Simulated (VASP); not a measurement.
# NiO (rock salt type) (Fm-3m) in VASP: notebook, part 2 of 2

VASP 6.6.1. The steps go on from the part before.

**3. Single point, r2SCAN**

File POSCAR:

```
NiO
1.0
    0.0000000000      2.0228196542      2.0228196542
    2.0228196542      0.0000000000      2.0228196542
    2.0228196542      2.0228196542      0.0000000000
Ni O
1 1
Direct
    0.0000000000      0.0000000000      0.0000000000
    0.5000000000      0.5000000000      0.5000000000
```

File INCAR.step1:

```
PREC = Accurate
ENCUT = 520
ISMEAR = -1
SIGMA = 0.1
LREAL = False
LASPH = True
NELM = 60
NBANDS = 15
GGA = PE
ALGO = Normal
EDIFF = 1E-4
LWAVE = True
LCHARG = False
```

File INCAR.step2:

```
PREC = Accurate
ENCUT = 520
EDIFF = 1E-7
ISMEAR = -1
SIGMA = 0.1
LREAL = False
LASPH = True
NELM = 60
ALGO = Normal
ISIF = 2
LWAVE = False
LCHARG = False
METAGGA = R2SCAN
LMIXTAU = True
NBANDS = 15
ISTART = 1
```

File KPOINTS:

```
regular mesh
0
Gamma
  14 14 14
```

Potentials or basis: VASP PAW PBE potentials, release 64 (Ni, O).

Launch:

```sh
cat potpaw_PBE.64/Ni/POTCAR potpaw_PBE.64/O/POTCAR > POTCAR
cp INCAR.step1 INCAR
mpirun -np 1 vasp_std > vasp.out
cp INCAR.step2 INCAR
mpirun -np 1 vasp_std > vasp.out
```

OUTCAR:

```text
PREC = Accurate
   ENCUT = 520
   EDIFF = 1E-7
   ISMEAR = -1
   LREAL = False
   LASPH = True
   NELM = 60
   ISIF = 2
   METAGGA = R2SCAN
   ISTART = 1

 ion  position               nearest neighbor table
   1  0.000  0.000  0.000-   2 2.02   2 2.02   2 2.02   2 2.02   2 2.02   2 2.02
   2  0.500  0.500  0.500-   1 2.02   1 2.02   1 2.02   1 2.02   1 2.02   1 2.02

  LATTYP: Found a face centered cubic cell.
 ALAT       =     4.0456393084

  Lattice vectors:

 A1 = (   0.0000000000,   2.0228196542,   2.0228196542)
[... 608 lines left out ...]
      9       9.5587      0.22110
     10      15.4544      0.00000
     11      23.0374      0.00000
     12      25.3001      0.00000
     13      27.2712      0.00000
     14      29.7475      0.00000
     15      35.6892      0.00000

 [... further k-points ...]
[... 5 lines left out ...]
  --------------------------------------------------------------------------------------
  -------------------------------------------------------------------------------------
  Total        1.3643485      1.3643485      1.3643485      0.0000000      0.0000000      0.0000000
  in kB      132.0487884    132.0487884    132.0487884      0.0000000      0.0000000      0.0000000
  external PRESSURE =     132.0487884 kB  Pullay stress =       0.0000000 kB

 VOLUME and BASIS-vectors are now :
 -----------------------------------------------------------------------------
  energy-cutoff  :      520.00
  volume of cell :       16.55
      direct lattice vectors                 reciprocal lattice vectors
     0.000000000  2.022819654  2.022819654    -0.247179722  0.247179722  0.247179722
     2.022819654  0.000000000  2.022819654     0.247179722 -0.247179722  0.247179722
     2.022819654  2.022819654  0.000000000     0.247179722  0.247179722 -0.247179722

 POSITION                                       TOTAL-FORCE (eV/Angst)
 -----------------------------------------------------------------------------------
      0.00000      0.00000      0.00000         0.000000      0.000000      0.000000
      2.02282      2.02282      2.02282        -0.000000     -0.000000     -0.000000
 -----------------------------------------------------------------------------------
    total drift:                                0.000000     -0.000000     -0.000000

  FREE ENERGIE OF THE ION-ELECTRON SYSTEM (eV)
  ---------------------------------------------------
  free  energy   TOTEN  =       -19.2651322952 eV

  energy  without entropy=      -19.2115323813  energy(sigma->0) =      -19.23833234
```

OSZICAR.step1:

```text
N       E                     dE             d eps       ncg     rms          rms(c)
DAV:   1     0.749879849592E+02    0.74988E+02   -0.77138E+03  3320   0.140E+03
DAV:   2    -0.987131656718E+01   -0.84859E+02   -0.75296E+02  3512   0.263E+02
DAV:   3    -0.134164873934E+02   -0.35452E+01   -0.34735E+01  3673   0.577E+01
DAV:   4    -0.134472839638E+02   -0.30797E-01   -0.30787E-01  3778   0.520E+00
DAV:   5    -0.134480025143E+02   -0.71855E-03   -0.71854E-03  3823   0.812E-01    0.144E+01
DAV:   6    -0.124424905315E+02    0.10055E+01   -0.10460E+01  3285   0.671E+01    0.141E+01
DAV:   7    -0.113661314172E+02    0.10764E+01   -0.42309E+00  3323   0.529E+01    0.588E+00
DAV:   8    -0.113216175773E+02    0.44514E-01   -0.27311E-01  3937   0.988E+00    0.185E+00
DAV:   9    -0.113185959213E+02    0.30217E-02   -0.24771E-02  4272   0.241E+00    0.169E-01
DAV:  10    -0.113184330998E+02    0.16282E-03   -0.22752E-03  4086   0.102E+00    0.961E-02
DAV:  11    -0.113183502422E+02    0.82858E-04   -0.33775E-04  3634   0.358E-01
   1 F= -.11318350E+02 E0= -.11290162E+02  d E =-.563764E-01
```

It took 38 s on 1 thread of Intel Xeon 6975P-C (Granite Rapids), shared host; peak memory 0.16 GiB.

What came out:

| Quantity | Value |
| --- | --- |
| Free energy | -19.2651 eV |
| Pressure | 13.2 GPa |
| Band gap on the k mesh | zero (band 8 reaches 10.81 eV, above the bottom of band 9 at 7.54 eV) |

Levels at points of the mesh, in eV from the Fermi level:
```
           k point  band 6  band 7  band 8  band 9  band 10  band 11
(0.00, 0.00, 0.00)   -2.60   -2.60   -1.81   -1.81     2.55    18.85
(0.50, 0.00, 0.00)   -1.61   -1.17    1.46    1.46     6.30    11.69
(0.50, 0.50, 0.00)   -1.34   -1.34   -1.34   -0.61     7.49    11.94
```

Caveat: the PAW data sets were made with another functional, which shifts forces and pressure a little; the run has no spin polarisation; semilocal functionals often make such compounds metallic where correlation or magnetic order opens a gap, which also shifts bond lengths. With open d or f shells a metallic result of r2SCAN can be an artefact of self-interaction; +U or a hybrid may open a gap.

**4. Single point, r2SCAN**

This run uses another cell than the first one, of 8.55 Å³/atom, 1.033 times its volume.

File POSCAR:

```
NiO
1.0
    0.0000000000      2.0445720710      2.0445720710
    2.0445720710      0.0000000000      2.0445720710
    2.0445720710      2.0445720710      0.0000000000
Ni O
1 1
Direct
    0.0000000000      0.0000000000      0.0000000000
    0.5000000000      0.5000000000      0.5000000000
```

File INCAR.step1:

```
SYSTEM = NiO
PREC = Accurate ; ENCUT = 520
ISMEAR = -1 ; SIGMA = 0.1
LREAL = .False. ; LASPH = .True.
NELM = 80 ; NBANDS = 15
GGA = PE ; ALGO = Normal
EDIFF = 1E-4 ; LWAVE = .True.
LCHARG = .False.
```

File INCAR.step2:

```
SYSTEM = NiO
PREC = Accurate ; ENCUT = 520
EDIFF = 1E-7 ; ISMEAR = -1
SIGMA = 0.1 ; LREAL = .False.
LASPH = .True. ; NELM = 80
ALGO = Normal ; ISIF = 2
LWAVE = .False. ; LCHARG = .False.
METAGGA = R2SCAN ; LMIXTAU = .True.
NBANDS = 15 ; ISTART = 1
```

File KPOINTS:

```
regular mesh
0
Gamma
  14 14 14
  0 0 0
```

Launch:

```sh
cat potpaw_PBE.64/Ni/POTCAR potpaw_PBE.64/O/POTCAR > POTCAR
cp INCAR.step1 INCAR
mpirun -np 1 vasp_std > vasp.out
cp INCAR.step2 INCAR
mpirun -np 1 vasp_std > vasp.out
```

It took 39 s on 1 thread of Intel Xeon 6975P-C (Granite Rapids), shared host; peak memory 0.15 GiB.

Results (log left out):

```
Free energy            : -19.2951 eV
Pressure               : 4.4 GPa
Band gap on the k mesh : zero (band 8 reaches 10.22 eV, above the bottom of band 9 at 7.11 eV)
```

Levels at points of the mesh, in eV from the Fermi level:
| k point | band 5 | band 6 | band 7 | band 8 | band 9 | band 10 | band 11 | band 12 |
| --- | --- | --- | --- | --- | --- | --- | --- | --- |
| (0.00, 0.00, 0.00) | -2.47 | -2.47 | -2.47 | -1.71 | -1.71 | 2.36 | 18.76 | 20.11 |
| (0.50, 0.00, 0.00) | -1.55 | -1.55 | -1.13 | 1.40 | 1.40 | 6.25 | 11.37 | 15.23 |
| (0.50, 0.50, 0.00) | -3.50 | -1.29 | -1.29 | -1.27 | -0.61 | 7.29 | 11.72 | 13.08 |

Caveat: the PAW data sets were made with another functional, which shifts forces and pressure a little; the run has no spin polarisation; semilocal functionals often make such compounds metallic where correlation or magnetic order opens a gap, which also shifts bond lengths.
